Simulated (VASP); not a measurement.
# CsNbCl2 (P4/mmm) in VASP: single point with PBE

Aim: the single point of CsNbCl2 with PBE.

Everything below comes from runs of VASP 6.6.1. Logs are shortened: lines on timing, memory, paths and dates and some standing lists are left out, and cuts for length are marked.

## (1) The cell of the first run

It takes space group P4/mmm (No. 123, tetragonal). Conventional cell: a = 3.330 Å, b = 3.330 Å, c = 8.432 Å, α = 90.00°, β = 90.00°, γ = 90.00°. Cs (site symmetry 4/mmm) has 4 Cs at 3.33 Å and 8 Cl at 3.61 Å and 2 Nb at 4.22 Å within 4.4 Å. Nb (site symmetry 4/mmm) has 8 Cl at 2.78 Å and 4 Nb at 3.33 Å within 3.7 Å. Cl (site symmetry 4mm) has 4 Nb at 2.78 Å and 5 Cl at 2.97 to 3.33 Å and 4 Cs at 3.61 Å within 3.7 Å.

The cell was built from a structure type or drawn by symmetry, and may not be a known phase.

## (2) Single point, PBE

Contents of INCAR:

```
SYSTEM = CsNbCl2
PREC = Accurate ; ENCUT = 520
EDIFF = 1E-6 ; ISMEAR = 0
SIGMA = 0.1 ; LREAL = .FALSE.
LASPH = .TRUE. ; NELM = 100
ALGO = Fast ; ISIF = 2
LWAVE = .FALSE. ; LCHARG = .FALSE.
GGA = PE ; NBANDS = 26
```

Contents of KPOINTS:

```
Automatic mesh
0
G
  14 14 6
  0 0 0
```

Contents of POSCAR:

```
CsNbCl2
1.0
    3.3301416004      0.0000000000      0.0000000000
    0.0000000000      3.3301416004      0.0000000000
    0.0000000000      0.0000000000      8.4323029190
Cs Nb Cl
1 1 2
Direct
    0.5000000000      0.5000000000      0.5000000000
    0.5000000000      0.5000000000      0.0000000000
    0.0000000000      0.0000000000      0.8238094350
    0.0000000000      0.0000000000      0.1761905650
```

Potentials or basis: VASP PAW PBE potentials, release 64 (Cs_sv, Nb_sv, Cl).

Launch:

```
> cat potpaw_PBE.64/Cs_sv/POTCAR potpaw_PBE.64/Nb_sv/POTCAR potpaw_PBE.64/Cl/POTCAR > POTCAR
> mpirun -np 1 vasp_std > vasp.out
```

OUTCAR:

```text
SYSTEM = CsNbCl2
   PREC = Accurate
   ENCUT = 520
   EDIFF = 1E-6
   ISMEAR = 0
   LREAL = .FALSE.
   LASPH = .TRUE.
   NELM = 100
   ISIF = 2
   GGA = PE

 ion  position               nearest neighbor table
   1  0.500  0.500  0.500-
   2  0.500  0.500  0.000-   3 2.78   4 2.78   3 2.78   4 2.78   3 2.78   4 2.78   3 2.78   4 2.78

   3  0.000  0.000  0.824-   2 2.78   2 2.78   2 2.78   2 2.78
   4  0.000  0.000  0.176-   2 2.78   2 2.78   2 2.78   2 2.78

  LATTYP: Found a simple tetragonal cell.
 ALAT       =     3.3301416004
 C/A-ratio  =     2.5321154266

  Lattice vectors:

 A1 = (   3.3301416004,   0.0000000000,   0.0000000000)
 A2 = (   0.0000000000,   3.3301416004,   0.0000000000)
 A3 = (   0.0000000000,   0.0000000000,   8.4323029190)

Analysis of symmetry for initial positions (statically):
=====================================================================
 Subroutine PRICEL returns:
 Original cell was already a primitive cell.

 Routine SETGRP: Setting up the symmetry group for a
 simple tetragonal supercell.

 Subroutine GETGRP returns: Found 16 space group operations
 (whereof 16 operations were pure point group operations)
 out of a pool of 16 trial point group operations.

The static configuration has the point symmetry D_4h.

Analysis of symmetry for dynamics (positions and initial velocities):
=====================================================================
 Subroutine PRICEL returns:
 Original cell was already a primitive cell.

 Routine SETGRP: Setting up the symmetry group for a
 simple tetragonal supercell.

 Subroutine GETGRP returns: Found 16 space group operations
 (whereof 16 operations were pure point group operations)
 out of a pool of 16 trial point group operations.

The dynamic configuration has the point symmetry D_4h.

 Subroutine INISYM returns: Found 16 space group operations
 (whereof 16 operations are pure point group operations),
 and found     1 'primitive' translations

----------------------------------------------------------------------------------------

                                     Primitive cell

  volume of cell :      93.5129

  direct lattice vectors                    reciprocal lattice vectors
     3.330141600  0.000000000  0.000000000     0.300287531  0.000000000  0.000000000
     0.000000000  3.330141600  0.000000000     0.000000000  0.300287531  0.000000000
     0.000000000  0.000000000  8.432302919     0.000000000  0.000000000  0.118591565

  length of vectors
     3.330141600  3.330141600  8.432302919     0.300287531  0.300287531  0.118591565

  position of ions in fractional coordinates (direct lattice)
     0.500000000  0.500000000  0.500000000
     0.500000000  0.500000000  0.000000000
     0.000000000  0.000000000  0.823809435
     0.000000000  0.000000000  0.176190565

  ion indices of the primitive-cell ions
   primitive index   ion index
                 1           1
                 2           2
                 3           3
                 4           4

----------------------------------------------------------------------------------------

 KPOINTS: Automatic mesh

Automatic generation of k-mesh.
 Grid dimensions read from file:
 generate k-points for:   14   14    6

 Generating k-lattice:

  Cartesian coordinates                     Fractional coordinates (reciprocal lattice)
     0.021449109  0.000000000  0.000000000     0.071428571  0.000000000  0.000000000
     0.000000000  0.021449109  0.000000000     0.000000000  0.071428571  0.000000000
     0.000000000  0.000000000  0.019765261     0.000000000  0.000000000  0.166666667

  Length of vectors
     0.021449109  0.021449109  0.019765261

  Shift w.r.t. Gamma in fractional coordinates (k-lattice)
     0.000000000  0.000000000  0.000000000

 Subroutine IBZKPT returns following result:
 ===========================================

 Found    144 irreducible k-points:

 Following reciprocal coordinates:
            Coordinates               Weight
  0.000000  0.000000  0.000000      1.000000
  0.071429  0.000000  0.000000      4.000000
  0.142857  0.000000  0.000000      4.000000
  0.214286  0.000000  0.000000      4.000000
  0.285714  0.000000  0.000000      4.000000
  0.357143  0.000000  0.000000      4.000000
[... 16 lines left out ...]
  0.285714  0.214286  0.000000      8.000000
  0.357143  0.214286  0.000000      8.000000
 [... further k-points ...]
   k-points           NKPTS =    144   k-points in BZ     NKDIM =    144   number of bands    NBANDS=     26
   number of dos      NEDOS =    301   number of ions     NIONS =      4
   total plane-waves  NPLWV =  50176
   dimension x,y,z NGX =    28 NGY =   28 NGZ =   64
   dimension x,y,z NGXF=    56 NGYF=   56 NGZF=  128
   ions per type =               1   1   2
   NGX,Y,Z   is equivalent  to a cutoff of  13.98, 13.98, 12.62 a.u.
   NGXF,Y,Z  is equivalent  to a cutoff of  27.96, 27.96, 25.24 a.u.
 SYSTEM =  CsNbCl2
   PREC   = accura    normal or accurate (medium, high low for compatibility)
   ISTART =      0    job   : 0-new  1-cont  2-samecut
   ICHARG =      2    charge: 1-file 2-atom 10-const
   ISPIN  =      1    spin polarized calculation?
   LNONCOLLINEAR =      F non collinear calculations
   LSORBIT =      F    spin-orbit coupling
   LASPH  =      T    aspherical Exc in radial PAW
   ENCUT  =  520.0 eV  38.22 Ry    6.18 a.u.   6.19  6.19 15.68*2*pi/ulx,y,z
   NELM   =    100;   NELMIN=  2; NELMDL= -5     # of ELM steps
   EDIFF  = 0.1E-05   stopping-criterion for ELM
   LREAL  =      F    real-space projection
   EDIFFG = 0.1E-04   stopping-criterion for IOM
   NSW    =      0    number of steps for IOM
   IBRION =     -1    ionic relax: 0-MD 1-quasi-New 2-CG
   NFREE  =      0    steps in history (QN), initial steepest desc. (CG)
   ISIF   =      2    stress and relaxation
   ISYM   =      2    0-nonsym 1-usesym 2-fastsym
   POTIM  = 0.5000    time-step for ionic-motion
   TEBEG  =    0.0;   TEEND  =   0.0 temperature during run
   PSTRESS=    0.0 pullay stress
   NELECT =      36.0000    total number of electrons
   NUPDOWN=      -1.0000    fix difference up-down
   EMIN   =  10.00;   EMAX   =-10.00  energy-range for DOS
   EFERMI =   0.00;   METHOD = LEGACY
   ISMEAR =     0;   SIGMA  =   0.10  broadening in eV -4-tet -1-fermi 0-gaus
   EFERMI_NEDOS =   21; number of points for ismear=-14 and -15
   IALGO  =     68    algorithm
   IMIX   =      4    mixing-type and parameters
     AMIX     =   0.40;   BMIX     =  1.00
     AMIX_MAG =   1.60;   BMIX_MAG =  1.00
  volume/ion in A,a.u.               =      23.38       157.76
  Fermi-wavevector in a.u.,A,eV,Ry     =   1.190927  2.250526 19.297239  1.418307
  Thomas-Fermi vector in A             =   2.327000
   LORBIT       =      0    0 simple, 1 ext, 2 COOP (PROOUT), +10 PAW based schemes
   GGA     = PE    functional components
   LHFCALC =     F    Hartree Fock is set to
   AEXX    =    0.0000 exact exchange contribution
   IVDW    =     0    specifies the selected vdW correction
   LEPSILON=     F    determine dielectric tensor
   LRPA    =     F    only Hartree local field effects (RPA)
 non-spin polarized calculation
 RMM-DIIS sequential band-by-band and
 Gauss-broadening in eV      SIGMA  =   0.10
  energy-cutoff  :      520.00
  volume of cell :       93.51
 maximum number of plane-waves:      2552
 NGX is ok and might be reduce to    28
   NGX = 13   NGY = 13   NGZ = 31

 number of electron      36.0000008 magnetization

 Free energy of the ion-electron system (eV)
  ---------------------------------------------------
  ext. energy  EPLUGINS =         0.00000000
  ---------------------------------------------------
  free energy    TOTEN  =       -15.81523470 eV

  energy without entropy =      -15.78594023  energy(sigma->0) =      -15.80058747

 E-fermi :   7.8411     XC(G=0): -10.1264

 val. band max:        7.8400261469   @ k =   0.3571   0.2857   0.3333
 cond. band min:       7.8483759908   @ k =   0.3571   0.2857   0.5000
 fundamental gap:      0.0083498439
 Fermi energy:         7.8411446651

 k-point     1 :       0.0000    0.0000    0.0000
  band No.  band energies     occupation
      1     -48.2885      2.00000
      2     -24.3422      2.00000
      3     -24.3422      2.00000
      4     -24.2723      2.00000
      5     -17.0707      2.00000
      6     -11.1050      2.00000
[... 18 lines left out ...]
     25      11.1140      0.00000
     26      12.7407      0.00000

 k-point     2 :       0.0714    0.0000    0.0000
  band No.  band energies     occupation
      1     -48.2877      2.00000
      2     -24.3551      2.00000
      3     -24.3410      2.00000
      4     -24.2705      2.00000
      5     -17.0460      2.00000
      6     -11.0776      2.00000
[... 18 lines left out ...]
     25      11.3939      0.00000
     26      12.7222      0.00000

 k-point     3 :       0.1429    0.0000    0.0000
  band No.  band energies     occupation
      1     -48.2852      2.00000
      2     -24.3911      2.00000
      3     -24.3376      2.00000
      4     -24.2653      2.00000
      5     -16.9754      2.00000
      6     -10.9998      2.00000
[... 18 lines left out ...]
     25      11.9157      0.00000
     26      12.3484      0.00000

 k-point     4 :       0.2143    0.0000    0.0000
  band No.  band energies     occupation
      1     -48.2817      2.00000
      2     -24.4428      2.00000
      3     -24.3328      2.00000
      4     -24.2578      2.00000
      5     -16.8698      2.00000
      6     -10.8849      2.00000
[... 18 lines left out ...]
     25      11.1807      0.00000
     26      11.8204      0.00000
[... 496 lines left out ...]
      1     -48.2749      2.00000
      2     -24.4360      2.00000
      3     -24.4238      2.00000
      4     -24.2446      2.00000
      5     -16.6715      2.00000
      6     -10.7185      2.00000
[... 18 lines left out ...]
     25      11.5698      0.00000
     26      11.6295      0.00000

 k-point    23 :       0.2857    0.2143    0.0000
  band No.  band energies     occupation
      1     -48.2711      2.00000
      2     -24.4853      2.00000
      3     -24.4219      2.00000
      4     -24.2371      2.00000
      5     -16.5506      2.00000
      6     -10.6202      2.00000
[... 18 lines left out ...]
     25      11.6637      0.00000
     26      12.0402      0.00000

 k-point    24 :       0.3571    0.2143    0.0000
  band No.  band energies     occupation
      1     -48.2676      2.00000
      2     -24.5338      2.00000
      3     -24.4156      2.00000
      4     -24.2303      2.00000
      5     -16.4364      2.00000
      6     -10.5294      2.00000
[... 18 lines left out ...]
     25      11.6225      0.00000
     26      11.9859      0.00000

 [... further k-points ...]

------------------------ aborting loop because EDIFF is reached ----------------------------------------

  FORCE on cell =-STRESS in cart. coord.  units (eV):
  Direction    XX          YY          ZZ          XY          YZ          ZX
  --------------------------------------------------------------------------------------
  -------------------------------------------------------------------------------------
  Total        0.0631524      0.0631524      0.0383843      0.0000000      0.0000000      0.0000000
  in kB        1.0820040      1.0820040      0.6576460      0.0000000      0.0000000      0.0000000
  external PRESSURE =       0.9405513 kB  Pullay stress =       0.0000000 kB

 VOLUME and BASIS-vectors are now :
 -----------------------------------------------------------------------------
  energy-cutoff  :      520.00
  volume of cell :       93.51
      direct lattice vectors                 reciprocal lattice vectors
     3.330141600  0.000000000  0.000000000     0.300287531  0.000000000  0.000000000
     0.000000000  3.330141600  0.000000000     0.000000000  0.300287531  0.000000000
     0.000000000  0.000000000  8.432302919     0.000000000  0.000000000  0.118591565

 POSITION                                       TOTAL-FORCE (eV/Angst)
 -----------------------------------------------------------------------------------
      1.66507      1.66507      4.21615         0.000000      0.000000      0.000000
      1.66507      1.66507      0.00000         0.000000      0.000000      0.000000
      0.00000      0.00000      6.94661         0.000000      0.000000     -0.000131
      0.00000      0.00000      1.48569        -0.000000     -0.000000      0.000131
 -----------------------------------------------------------------------------------
    total drift:                                0.000000      0.000000     -0.000000

  FREE ENERGIE OF THE ION-ELECTRON SYSTEM (eV)
  ---------------------------------------------------
  free  energy   TOTEN  =       -15.8152346988 eV

  energy  without entropy=      -15.7859402339  energy(sigma->0) =      -15.80058747
```

Run time: 5.3 min. Hardware: 1 thread of Intel Xeon Platinum 8488C (Sapphire Rapids), shared host; peak memory 0.46 GiB.

Results:

```
Free energy            : -15.8152 eV
Pressure               : 0.1 GPa
Band gap on the k mesh : zero (bands 18 and 19 overlap by 0.24 eV)
```

Levels at points of the mesh, in eV from the Fermi level:
```
           k point  band 16  band 17  band 18  band 19  band 20  band 21
(0.00, 0.00, 0.00)    -5.39    -3.18    -1.26     0.08     0.47     0.49
(0.50, 0.00, 0.00)    -4.94    -2.35    -0.36    -0.13     0.59     1.03
(0.50, 0.50, 0.00)    -5.15    -1.52    -1.20     0.42     0.42     1.48
(0.00, 0.00, 0.50)    -5.54    -3.18    -0.96     0.13     0.44     0.49
(0.50, 0.00, 0.50)    -4.95    -2.14    -0.12    -0.08     0.61     0.96
(0.50, 0.50, 0.50)    -5.42    -0.95    -0.89     1.03     1.03     1.09
```

Caveat: spin-orbit coupling is left out, which moves the levels of the heavy elements.
